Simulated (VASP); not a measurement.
Crystal: FeB4.

```
CELL_PARAMETERS angstrom
4.57860 0.00000 0.00000
0.00000 5.29810 0.00000
0.00000 0.00000 2.99910
ATOMIC_POSITIONS crystal
Fe 0.00000 0.00000 0.00000
Fe 0.50000 0.50000 0.50000
B 0.24870 0.31230 0.00000
B 0.75130 0.68770 0.00000
B 0.74870 0.18770 0.50000
B 0.25130 0.81230 0.50000
B 0.34110 0.12630 0.50000
B 0.65890 0.87370 0.50000
B 0.84110 0.37370 0.00000
B 0.15890 0.62630 0.00000
```

```yaml
Program: VASP 6.6.1
Task: relaxation of cell and atoms
Functional: LDA
Potentials_or_basis: VASP PAW LDA potentials, release 64 (Fe, B)
Cutoff: 600 eV
k_mesh: 4 × 4 × 6
Occupations: gaussian, width 0.1 eV
Spin: no spin polarisation
```

At the start: pressure -15.2 GPa; volume 7.28 Å³/atom.

Problem. How do energy, volume and symmetry change on relaxing?

Solution. Over 8 steps the energy falls by 20.7 meV/atom and the volume is 6.88 Å³/atom (-5.4 %); space group Pnnm (No. 58, to 0.1 Å) before and after.

The path:
| step | energy change (eV) | largest force (eV/Å) | pressure (GPa) | volume (Å³) |
| --- | --- | --- | --- | --- |
| 1 | 0.0000 | 0.0596 | -15.20 | 72.75 |
| 2 | -0.0086 | 0.2685 | 17.49 | 65.72 |
| 3 | -0.1881 | 0.1181 | -0.17 | 69.08 |
| 4 | -0.2023 | 0.1413 | 0.09 | 68.77 |
| 5 | -0.2023 | 0.1331 | 0.07 | 68.79 |
| 6 | -0.2056 | 0.0592 | 0.11 | 68.76 |
| 7 | -0.2057 | 0.0810 | 0.12 | 68.75 |
| 8 | -0.2068 | 0.0240 | -0.04 | 68.79 |

Final structure:
```
CELL_PARAMETERS angstrom
4.43413 0.00000 0.00000
0.00000 5.22984 0.00000
0.00000 0.00000 2.96630
ATOMIC_POSITIONS crystal
Fe 0.00000 0.00000 0.00000
Fe 0.50000 0.50000 0.50000
B 0.25044 0.31239 0.00000
B 0.74956 0.68761 0.00000
B 0.75044 0.18761 0.50000
B 0.24956 0.81239 0.50000
B 0.33906 0.12578 0.50000
B 0.66094 0.87422 0.50000
B 0.83906 0.37422 0.00000
B 0.16094 0.62578 0.00000
```

Caveat: the run has no spin polarisation; the relaxation stopped at a loose force limit of 0.05 eV/Å, so its end isn't a converged minimum.

Timing: the LDA cell relaxation behind this (10 atoms in its input) needed 3.1 min (wall time) on one MPI rank of Intel Xeon 6975P-C (Granite Rapids). Launch command: `mpirun -np 1 vasp_std > vasp.out`. The host was shared with other jobs, which can slow a run.
